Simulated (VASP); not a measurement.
Write the native input for VASP 6.6.1 that does the following.

```yaml
Task: single point
Functional: r2SCAN
Potentials_or_basis: VASP PAW PBE potentials, release 64 (Nb_sv)
Cutoff: 520 eV
k_mesh: 20 × 20 × 20
Occupations: gaussian, width 0.15 eV
Spin: no spin polarisation
Dipole_correction: no
Further_INCAR_settings: ALGO = Normal; EDIFF = 1e-06; NBANDS = 12
```

Nb:

```
CELL_PARAMETERS angstrom
0.00000 2.14672 2.11500
2.14672 0.00000 2.11500
2.14672 2.14672 0.00000
ATOMIC_POSITIONS crystal
Nb 0.00000 0.00000 0.00000
```

This cell differs from its parent crystal: strain +0.015 along x and y, +0.000 along z.

One way to write it, as run:

POSCAR

```
Nb
1.0
    0.0000000000      2.1467250000      2.1150000000
    2.1467250000      0.0000000000      2.1150000000
    2.1467250000      2.1467250000      0.0000000000
Nb
1
Direct
    0.0000000000      0.0000000000      0.0000000000
```

INCAR.step1

```
  PREC = Accurate
  ENCUT = 520
  ISMEAR = 0
  SIGMA = 0.15
  LREAL = F
  LASPH = T
  NELM = 100
  NBANDS = 12
  GGA = PE
  ALGO = Normal
  EDIFF = 1E-4
  LWAVE = T
  LCHARG = F
```

INCAR.step2

```
  PREC = Accurate
  ENCUT = 520
  EDIFF = 1E-6
  ISMEAR = 0
  SIGMA = 0.15
  LREAL = F
  LASPH = T
  NELM = 100
  ALGO = Normal
  ISIF = 2
  LWAVE = F
  LCHARG = T
  METAGGA = R2SCAN
  LMIXTAU = T
  LELF = T
  LVHAR = T
  NBANDS = 12
  ISTART = 1
```

KPOINTS

```
Automatic mesh
0
Gamma
  20 20 20
```

Potentials or basis: VASP PAW PBE potentials, release 64 (Nb_sv).

Launch:

```console
$ cat potpaw_PBE.64/Nb_sv/POTCAR > POTCAR
$ cp INCAR.step1 INCAR
$ mpirun -np 1 vasp_std > vasp.out
$ cp INCAR.step2 INCAR
$ mpirun -np 1 vasp_std > vasp.out
```

It gave:

The pressure is -6.8 GPa and the band gap on the k mesh is zero (an odd number of electrons rules out a gap without spin polarisation).

Caveat: the cell differs from its parent crystal (strain +0.015 along x and y, +0.000 along z); the cell stands under tension; the PAW data sets were made with another functional, which shifts forces and pressure a little.

Wall time 2.1 min on 1 thread of Intel(R) Xeon(R) 6975P-C (Granite Rapids), on a shared host, peak memory 0.26 GiB.
